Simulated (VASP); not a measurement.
# InGaBN3 (P1) in VASP: further runs

InGaBN3 is run at these levels: PBE; tasks: single point.

Program: VASP 6.6.1. These are calculated values, not measurements. Logs are shortened: lines on timing, memory, paths and dates and some standing lists are left out, and cuts for length are marked.

## Step 1: The cell of the first run

The typed cell holds 24 atoms: a = 6.450 Å, b = 6.404 Å, c = 7.670 Å, α = 87.44°, β = 89.98°, γ = 121.16°.

## Step 2: Single point, PBE

INCAR

```
ALGO = Normal
EDIFF = 1E-7
ENCUT = 520
GGA = PE
ISIF = 2
ISMEAR = 0
ISYM = 0
LASPH = T
LCHARG = F
LREAL = Auto
LWAVE = F
NBANDS = 106
NELM = 100
PREC = Accurate
SIGMA = 0.1
```

KPOINTS

```
Automatic mesh
0
Gamma
  3 3 2
  0 0 0.5
```

POSCAR

```
InGaBN3
1.0
   -4.5404242061     -4.5802763094     -0.0433942916
   -0.0174617829      4.6411323839      4.4124190534
   -4.5111698691      4.5076276807     -4.2614525674
B N Ga In
4 12 4 4
Direct
    0.5175972902      0.1093429542      0.0229948669
    1.0573829118      0.9613133963      0.0410082264
    0.6652861205      0.3357465249      0.3251473056
    0.3379884573      0.6533601878      0.6684628874
    0.3044398996      0.1154170373      0.9616583914
    0.7177138276      0.1906228753      0.8993392186
    0.6568258670      0.3101790955      0.5238724620
    0.1522449333      0.3348252730      0.5929503772
    0.5167873992      0.4716772187      0.2528452657
   -0.0250501948      0.4809267593      0.2689424689
    0.3425845828      0.6255630094      0.8644468558
    0.8750992455      0.7536125145      0.9451591524
    0.6117687091      0.8033499333      0.5943724682
    0.2017410345      0.7844585235      0.5883348702
    0.5266492649      0.0710081333      0.2229606805
    1.0302312238      1.0011012579      0.2302479924
    0.7981319421      0.1485004888      0.6633358972
    0.1726216117      0.3253631450      0.3403659294
    0.5263285208      0.5357807825      1.0024104103
    0.1858596306      0.8261859683      0.3356720641
    0.3269454010      0.1433580352      0.6832262405
    0.0177817499      0.4988202869      0.9957763167
    0.8292188929      0.6482169231      0.6632110792
    0.6659283246      0.8455921936      0.3167731053
```

Potentials or basis: VASP PAW PBE potentials, release 64 (B, N, Ga_d, In_d).

Run with:

```console
$ cat potpaw_PBE.64/B/POTCAR potpaw_PBE.64/N/POTCAR potpaw_PBE.64/Ga_d/POTCAR potpaw_PBE.64/In_d/POTCAR > POTCAR
$ mpirun -np 1 vasp_std > vasp.out
```

OUTCAR:

```text
EDIFF = 1E-7
   ENCUT = 520
   GGA = PE
   ISIF = 2
   ISMEAR = 0
   ISYM = 0
   LASPH = T
   LREAL = Auto
   NELM = 100
   PREC = Accurate

 ion  position               nearest neighbor table
   1  0.518  0.109  0.023-   6 1.45   5 1.47  15 1.55  22 2.88  21 2.93
   2  0.057  0.961  0.041-  12 1.47   5 1.48  16 1.51  22 2.88  24 3.05  21 3.09
   3  0.665  0.336  0.325-   7 1.52   9 1.67  15 1.68  10 1.76
   4  0.338  0.653  0.668-  11 1.51  13 1.60  14 1.60   8 1.87  22 3.03
   5  0.304  0.115  0.962-   1 1.47   2 1.48  21 2.13  19 2.34
   6  0.718  0.191  0.899-   1 1.45  17 1.95  22 2.09
   7  0.657  0.310  0.524-   3 1.52  17 1.98  21 2.17  23 2.19
   8  0.152  0.335  0.593-   4 1.87  18 1.95  17 2.01  21 2.15
   9  0.517  0.472  0.253-   3 1.67  19 1.94  18 2.01  24 2.15
  10  0.975  0.481  0.269-   3 1.76  20 2.00  18 2.05  22 2.10
  11  0.343  0.626  0.864-   4 1.51  19 1.87  22 2.06
  12  0.875  0.754  0.945-   2 1.47  19 1.97  23 2.27  22 2.27
  13  0.612  0.803  0.594-   4 1.60  17 1.99  24 2.14  23 2.15
  14  0.202  0.784  0.588-   4 1.60  20 1.95  23 2.16  21 2.17
  15  0.527  0.071  0.223-   1 1.55   3 1.68  20 2.09  24 2.16
  16  0.030  0.001  0.230-   2 1.51  20 2.00  18 2.01  24 2.11
  17  0.798  0.149  0.663-   6 1.95   7 1.98  13 1.99   8 2.01  21 3.03  23 3.10  24 3.21  22 3.28
                            23 3.31  21 3.43
  18  0.173  0.325  0.340-   8 1.95   9 2.01  16 2.01  10 2.05  24 3.13  22 3.18  21 3.19  24 3.20

  19  0.526  0.536  0.002-  11 1.87   9 1.94  12 1.97   5 2.34  24 3.02  23 3.08  22 3.16  22 3.30
                            21 3.34
  20  0.186  0.826  0.336-  14 1.95  10 2.00  16 2.00  15 2.09  24 3.04  23 3.15  22 3.24  21 3.26
                            24 3.42
  21  0.327  0.143  0.683-   5 2.13   8 2.15   7 2.17  14 2.17   1 2.93  17 3.03   2 3.09  23 3.15
                            23 3.18  18 3.19  20 3.26  19 3.34  17 3.43
  22  0.018  0.499  0.996-  11 2.06   6 2.09  10 2.10  12 2.27   2 2.88   1 2.88   4 3.03  23 3.14
                            19 3.16  18 3.18  20 3.24  17 3.28  19 3.30
  23  0.829  0.648  0.663-  13 2.15  14 2.16   7 2.19  12 2.27  19 3.08  17 3.10  22 3.14  21 3.15
                            20 3.15  21 3.18  24 3.29  17 3.31
  24  0.666  0.846  0.317-  16 2.11  13 2.14   9 2.15  15 2.16  19 3.02  20 3.04   2 3.05  18 3.13
                            18 3.20  17 3.21  23 3.29  20 3.42

IMPORTANT INFORMATION: All symmetrisations will be switched off!
NOSYMM: (Re-)initialisation of all symmetry stuff for point group C_1.

----------------------------------------------------------------------------------------

                                     Primitive cell

  volume of cell :     270.7142

  direct lattice vectors                    reciprocal lattice vectors
    -4.540424206 -4.580276309 -0.043394292    -0.146529098 -0.073803237  0.077048877
    -0.017461783  4.641132384  4.412419053    -0.072823056  0.070750050  0.151927553
    -4.511169869  4.507627681 -4.261452567    -0.073910787  0.074007983 -0.078136609

  length of vectors
     6.449516734  6.403893864  7.670028610     0.181257341  0.182731356  0.130557710

  position of ions in fractional coordinates (direct lattice)
     0.517597290  0.109342954  0.022994867
     0.057382912  0.961313396  0.041008226
     0.665286120  0.335746525  0.325147306
     0.337988457  0.653360188  0.668462887
     0.304439900  0.115417037  0.961658391
     0.717713828  0.190622875  0.899339219
[... 16 lines left out ...]
     0.829218893  0.648216923  0.663211079
     0.665928325  0.845592194  0.316773105

  ion indices of the primitive-cell ions
   primitive index   ion index
                 1           1
                 2           2
                 3           3
                 4           4
                 5           5
                 6           6
[... 16 lines left out ...]
                23          23
                24          24

----------------------------------------------------------------------------------------

 KPOINTS: Automatic mesh

Automatic generation of k-mesh.
 Grid dimensions read from file:
 generate k-points for:    3    3    2

 Generating k-lattice:

  Cartesian coordinates                     Fractional coordinates (reciprocal lattice)
    -0.048843033 -0.024601079  0.025682959     0.333333333  0.000000000  0.000000000
    -0.024274352  0.023583350  0.050642518    -0.000000000  0.333333333  0.000000000
    -0.036955394  0.037003991 -0.039068304     0.000000000 -0.000000000  0.500000000

  Length of vectors
     0.060419114  0.060910452  0.065278855

  Shift w.r.t. Gamma in fractional coordinates (k-lattice)
     0.000000000  0.000000000  0.500000000

 Subroutine IBZKPT returns following result:
 ===========================================

 Found      9 irreducible k-points:

 Following reciprocal coordinates:
            Coordinates               Weight
  0.000000 -0.000000  0.250000      2.000000
  0.333333  0.000000  0.250000      2.000000
 -0.333333 -0.000000  0.250000      2.000000
  0.000000  0.333333  0.250000      2.000000
  0.333333  0.333333  0.250000      2.000000
 -0.333333  0.333333  0.250000      2.000000
 -0.000000 -0.333333  0.250000      2.000000
  0.333333 -0.333333  0.250000      2.000000
 -0.333333 -0.333333  0.250000      2.000000
   k-points           NKPTS =      9   k-points in BZ     NKDIM =      9   number of bands    NBANDS=    106
   number of dos      NEDOS =    301   number of ions     NIONS =     24
   total plane-waves  NPLWV = 138240
   dimension x,y,z NGX =    48 NGY =   48 NGZ =   60
   dimension x,y,z NGXF=    96 NGYF=   96 NGZF=  120
   ions per type =               4  12   4   4
   NGX,Y,Z   is equivalent  to a cutoff of  12.37, 12.46, 13.00 a.u.
   NGXF,Y,Z  is equivalent  to a cutoff of  24.75, 24.92, 26.01 a.u.
 SYSTEM =  unknown system
   PREC   = accura    normal or accurate (medium, high low for compatibility)
   ISTART =      0    job   : 0-new  1-cont  2-samecut
   ICHARG =      2    charge: 1-file 2-atom 10-const
   ISPIN  =      1    spin polarized calculation?
   LNONCOLLINEAR =      F non collinear calculations
   LSORBIT =      F    spin-orbit coupling
   LASPH  =      T    aspherical Exc in radial PAW
   ENCUT  =  520.0 eV  38.22 Ry    6.18 a.u.  11.99 11.91 14.26*2*pi/ulx,y,z
   NELM   =    100;   NELMIN=  2; NELMDL= -5     # of ELM steps
   EDIFF  = 0.1E-06   stopping-criterion for ELM
   LREAL  =      T    real-space projection
   EDIFFG = 0.1E-05   stopping-criterion for IOM
   NSW    =      0    number of steps for IOM
   IBRION =     -1    ionic relax: 0-MD 1-quasi-New 2-CG
   NFREE  =      0    steps in history (QN), initial steepest desc. (CG)
   ISIF   =      2    stress and relaxation
   ISYM   =      0    0-nonsym 1-usesym 2-fastsym
   POTIM  = 0.5000    time-step for ionic-motion
   TEBEG  =    0.0;   TEEND  =   0.0 temperature during run
   PSTRESS=    0.0 pullay stress
   NELECT =     176.0000    total number of electrons
   NUPDOWN=      -1.0000    fix difference up-down
   EMIN   =  10.00;   EMAX   =-10.00  energy-range for DOS
   EFERMI =   0.00;   METHOD = LEGACY
   ISMEAR =     0;   SIGMA  =   0.10  broadening in eV -4-tet -1-fermi 0-gaus
   EFERMI_NEDOS =   21; number of points for ismear=-14 and -15
   IALGO  =     38    algorithm
   IMIX   =      4    mixing-type and parameters
     AMIX     =   0.40;   BMIX     =  1.00
     AMIX_MAG =   1.60;   BMIX_MAG =  1.00
  volume/ion in A,a.u.               =      11.28        76.12
  Fermi-wavevector in a.u.,A,eV,Ry     =   1.418215  2.680038 27.365853  2.011333
  Thomas-Fermi vector in A             =   2.539364
   LORBIT       =      0    0 simple, 1 ext, 2 COOP (PROOUT), +10 PAW based schemes
   GGA     = PE    functional components
   LHFCALC =     F    Hartree Fock is set to
   AEXX    =    0.0000 exact exchange contribution
   IVDW    =     0    specifies the selected vdW correction
   LEPSILON=     F    determine dielectric tensor
   LRPA    =     F    only Hartree local field effects (RPA)
 non-spin polarized calculation
 Gauss-broadening in eV      SIGMA  =   0.10
  energy-cutoff  :      520.00
  volume of cell :      270.71
 maximum number of plane-waves:      7299
   NGX = 23   NGY = 23   NGZ = 29

 number of electron     176.0000003 magnetization

 Free energy of the ion-electron system (eV)
  ---------------------------------------------------
  ext. energy  EPLUGINS =         0.00000000
  ---------------------------------------------------
  free energy    TOTEN  =      -153.43525624 eV

  energy without entropy =     -153.43525624  energy(sigma->0) =     -153.43525624

 E-fermi :   6.7062     XC(G=0): -11.3339

 val. band max:        6.2474192947   @ k =  -0.3333   0.3333   0.2500
 cond. band min:       7.7113014050   @ k =   0.0000  -0.0000   0.2500
 fundamental gap:      1.4638821103
 Fermi energy:         6.7062396936

 k-point     1 :       0.0000   -0.0000    0.2500
  band No.  band energies     occupation
      1     -10.7024      2.00000
      2      -9.9306      2.00000
      3      -9.8357      2.00000
      4      -9.5311      2.00000
      5      -9.1659      2.00000
      6      -9.0349      2.00000
[... 92 lines left out ...]
     99      10.9807      0.00000
    100      11.1602      0.00000

 k-point     2 :       0.3333    0.0000    0.2500
  band No.  band energies     occupation
      1     -10.5660      2.00000
      2      -9.9287      2.00000
      3      -9.7955      2.00000
      4      -9.4877      2.00000
      5      -9.1328      2.00000
      6      -9.0751      2.00000
[... 710 lines left out ...]
     99      11.4035      0.00000
    100      11.7206      0.00000

 k-point     9 :      -0.3333   -0.3333    0.2500
  band No.  band energies     occupation
      1     -10.5235      2.00000
      2      -9.8871      2.00000
      3      -9.7707      2.00000
      4      -9.4809      2.00000
      5      -9.1450      2.00000
      6      -9.0635      2.00000
[... 92 lines left out ...]
     99      11.6930      0.00000
    100      11.8442      0.00000
 [bands above 100 left out]

------------------------ aborting loop because EDIFF is reached ----------------------------------------

  FORCE on cell =-STRESS in cart. coord.  units (eV):
  Direction    XX          YY          ZZ          XY          YZ          ZX
  --------------------------------------------------------------------------------------
  -------------------------------------------------------------------------------------
  Total        0.3153605      0.3923472      0.4342793     -0.0085998     -0.1103400     -0.0230208
  in kB        1.8664092      2.3220419      2.5702107     -0.0508963     -0.6530289     -0.1362449
  external PRESSURE =       2.2528872 kB  Pullay stress =       0.0000000 kB

 VOLUME and BASIS-vectors are now :
 -----------------------------------------------------------------------------
  energy-cutoff  :      520.00
  volume of cell :      270.71
      direct lattice vectors                 reciprocal lattice vectors
    -4.540424206 -4.580276309 -0.043394292    -0.146529098 -0.073803237  0.077048877
    -0.017461783  4.641132384  4.412419053    -0.072823056  0.070750050  0.151927553
    -4.511169869  4.507627681 -4.261452567    -0.073910787  0.074007983 -0.078136609

 POSITION                                       TOTAL-FORCE (eV/Angst)
 -----------------------------------------------------------------------------------
     -2.45575     -1.75961      0.36201         0.005121      0.003811      0.022782
     -0.46232      4.38360      4.06447        -0.026334      0.006163      0.021428
     -4.49334     -0.02331      0.06698         0.010445     -0.028342     -0.002133
     -4.56157      4.49743      0.01961         0.020964      0.004752      0.026693
     -5.72251      3.47604     -3.60200         0.005334      0.008268     -0.011039
     -7.31913      1.65126     -3.02253        -0.012920     -0.012255      0.001612
[... 16 lines left out ...]
     -6.76818      2.19992     -0.00202        -0.012734     -0.001110      0.000417
     -4.46738      2.30226      2.35230        -0.022835      0.011789      0.024285
 -----------------------------------------------------------------------------------
    total drift:                               -0.009889     -0.019494      0.014021

  FREE ENERGIE OF THE ION-ELECTRON SYSTEM (eV)
  ---------------------------------------------------
  free  energy   TOTEN  =      -153.4352562418 eV

  energy  without entropy=     -153.4352562418  energy(sigma->0) =     -153.43525624
```

Run time: 5.6 min. Hardware: 1 thread of Intel Xeon 6975P-C (Granite Rapids), shared host; peak memory 0.46 GiB.

Results:

```
Free energy            : -153.4353 eV
Pressure               : 0.2 GPa
Largest force          : 0.048 eV/Å
Band gap on the k mesh : 1.46 eV, indirect (least direct gap 1.54 eV)
```

Forces in eV/Å, atoms in the order of the input:
```
B    0.005  0.004  0.023
B   -0.026  0.006  0.021
B    0.010 -0.028 -0.002
B    0.021  0.005  0.027
N    0.005  0.008 -0.011
N   -0.013 -0.012  0.002
N    0.002 -0.006  0.016
N   -0.022  0.017  0.005
N    0.001 -0.018 -0.001
N    0.014 -0.002 -0.006
N   -0.036 -0.015 -0.023
N    0.022  0.003  0.003
N    0.000  0.011 -0.015
N   -0.012 -0.023 -0.025
N   -0.011  0.003  0.008
N    0.021  0.001  0.013
Ga  -0.006  0.006 -0.016
Ga   0.037  0.025 -0.018
Ga   0.024  0.017  0.018
Ga  -0.004  0.012 -0.009
In  -0.004 -0.006 -0.016
In   0.007 -0.018 -0.019
In  -0.013 -0.001  0.000
In  -0.023  0.012  0.024
```

Stress tensor (GPa, compression positive):
```
 0.19 -0.01 -0.01
-0.01  0.23 -0.07
-0.01 -0.07  0.26
```

Levels at points of the mesh, in eV from the valence-band top:
| k point | band 84 | band 85 | band 86 | band 87 | band 88 | band 89 | band 90 | band 91 | band 92 | band 93 |
| --- | --- | --- | --- | --- | --- | --- | --- | --- | --- | --- |
| (0.00, 0.00, 0.25) | -0.78 | -0.57 | -0.45 | -0.32 | -0.07 | 1.46 | 2.37 | 2.60 | 3.23 | 3.56 |

Caveat: spin-orbit coupling is left out, which moves the levels of the heavy elements.

## Step 3: Single point, PBE

This run uses another cell than the first one, of 11.58 Å³/atom, 1.026 times its volume.

INCAR

```
SYSTEM = InGaBN3
PREC = Accurate
ENCUT = 520
EDIFF = 1E-6
ISMEAR = 0
SIGMA = 0.1
LREAL = Auto
LASPH = .TRUE.
NELM = 100
ALGO = Normal
ISIF = 2
LWAVE = .FALSE.
LCHARG = .FALSE.
GGA = PE
ISYM = 0
NBANDS = 106
```

KPOINTS is that of step 2.

POSCAR

```
InGaBN3
1.0
   -4.5976191971     -4.4718256090     -0.1843799860
    0.0334725272      4.6227330678      4.8089440140
   -4.4874179697      4.1772443956     -4.3969278690
B N Ga In
4 12 4 4
Direct
    0.9937927074      0.9202896996      1.0257446864
    0.5401004502      0.6314656634      1.0291168267
    1.0514571915      0.4363105643      1.0083155636
    0.6828874893      0.8462748351      0.3193074131
    0.2501884542      0.0523218316      0.9503574009
    0.8535032923      0.2574375065      0.9090506813
    0.6476520203      0.3410788740      0.6105178380
    0.1611914712      0.3047359388      0.5811969281
    0.5396515879      0.5897278873      0.2271766691
    0.0070433000      0.4884000672      0.1957846300
    0.3162083468      0.5711121924      0.9451235796
    0.7776927598      0.7560316222      0.9308821338
    0.6862016485      0.8525643173      0.5347319949
    0.1443640255      0.8253506458      0.6008864928
    0.5531912322      0.9873108925      0.2543069585
   -0.0481369261     -0.0442725198      0.2216683904
    0.5398356012      1.0599860742      0.0126247193
    0.8286993791      0.1755089239      0.6579151191
    0.3024019261      0.1465483838      0.6980660454
    0.8102754923      0.6801999728      0.6811424088
    0.6660616309      0.3568918307      0.3268973630
    0.1731809959      0.3137653475      0.3004776512
    0.3333856647      0.6578884377      0.6732906519
    0.1751690084      0.8221564434      0.3201955808
```

Potentials or basis: VASP PAW PBE potentials, release 64 (B, N, Ga_d, In_d).

Run with:

```console
$ cat potpaw_PBE.64/B/POTCAR potpaw_PBE.64/N/POTCAR potpaw_PBE.64/Ga_d/POTCAR potpaw_PBE.64/In_d/POTCAR > POTCAR
$ mpirun -np 1 vasp_std > vasp.out
```

Wall time 4.2 min (1 thread of Intel Xeon 6975P-C (Granite Rapids), shared host); peak memory 0.44 GiB.

It converged, with:

```yaml
Free_energy: -154.7413 eV
Pressure: 0.1 GPa
Largest_force: 0.057 eV/Å
Band_gap_on_the_k_mesh: 1.28 eV, direct
```

Forces in eV/Å, atoms in the order of the input:
```
B   -0.032 -0.023 -0.001
B    0.027 -0.013  0.015
B    0.030  0.038 -0.014
B    0.013 -0.001  0.027
N    0.012  0.030  0.007
N   -0.018 -0.012  0.002
N    0.005  0.023  0.004
N   -0.010  0.001 -0.020
N   -0.021  0.000  0.003
N    0.006 -0.031  0.032
N   -0.045 -0.004 -0.035
N    0.023  0.013 -0.022
N    0.011 -0.019 -0.001
N    0.009  0.019 -0.013
N   -0.014 -0.009 -0.011
N    0.033  0.007 -0.011
Ga   0.005  0.005  0.007
Ga  -0.042  0.010  0.010
Ga   0.007 -0.002 -0.014
Ga  -0.037 -0.022  0.010
In  -0.012 -0.019  0.003
In   0.007 -0.005  0.001
In   0.040  0.014  0.019
In   0.002  0.001  0.002
```

Levels at points of the mesh, in eV from the valence-band top:
```tsv
k point	band 85	band 86	band 87	band 88	band 89	band 90	band 91	band 92
(0.00, 0.00, 0.25)	-0.62	-0.49	-0.37	0.00	1.28	2.06	2.98	3.52
```

Caveat: spin-orbit coupling is left out, which moves the levels of the heavy elements. A k mesh can miss the band edges.

(Part 1 of 2 ends here.)
